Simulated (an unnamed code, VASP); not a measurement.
Two plane-wave programs on LiH4IO2

```
Li H I O
1.0
     5.45400    0.00000    0.00000
     2.67118    6.29903    0.00000
     1.12398    3.08930    6.14604
Li H I O
2 8 2 4
Direct
  0.29613 0.40739 0.48405
  0.70387 0.59261 0.51595
  0.94261 0.74481 0.15545
  0.05739 0.25519 0.84455
  0.02024 0.84972 0.28272
  0.97976 0.15028 0.71728
  0.58981 0.60367 0.15791
  0.41019 0.39633 0.84209
  0.77281 0.34697 0.30093
  0.22719 0.65303 0.69907
  0.24861 0.13202 0.21996
  0.75139 0.86798 0.78004
  0.98696 0.70906 0.30323
  0.01304 0.29094 0.69677
  0.61336 0.47714 0.30879
  0.38664 0.52286 0.69121
```

Alike in both runs: functional PBE; k mesh 5 × 4 × 4; occupations fermi-dirac, width 0.02 eV; no spin polarisation.

The unnamed code relaxed the structure, and its values are those at the end. VASP's run is a single point on that final structure, the one shown.

```csv
,VASP,unnamed code
version,VASP 6.6.1,unnamed code
potentials or method,"VASP PAW PBE potentials, release 64 (Li_sv, H, I, O)","plane-wave PAW, scalar-relativistic"
plane-wave cutoff (eV),750,420
valence electrons in the cell,52,72
```

The unnamed code gave:

| Quantity | Value |
| --- | --- |
| gap on the k mesh at the Fermi level (eV) | 3.87 |
| pressure (GPa) | 0.5 |
| rms of the force components (eV/Å) | 0.006 |

Problem. Which values does VASP return?

Solution. gap on the k mesh at the Fermi level (eV): 3.87; pressure (GPa): 0.5; rms of the force components (eV/Å): 0.040.

With one functional, cell and mesh, what is left measures potentials, basis and numerics. VASP's potentials hold 52 valence electrons a cell and the unnamed code's 72, so a difference there can come from the potentials and not from the codes. The unnamed code's warnings: stress scf threshold loose.

Neither program's run includes spin-orbit coupling.

Run times:

- unnamed code: 200 s of wall time on 1 thread of an Arm Neoverse V1, started by `dft run input.yaml --threads 1 --pin off --max-ram 3072MiB --backend cpu --events-out ev --progress --plain --runs-dir out`.

Each run was timed once on a shared host, so it is rough. The unnamed code's time covers its whole relaxation, of 6 steps. The unnamed code was a development build.
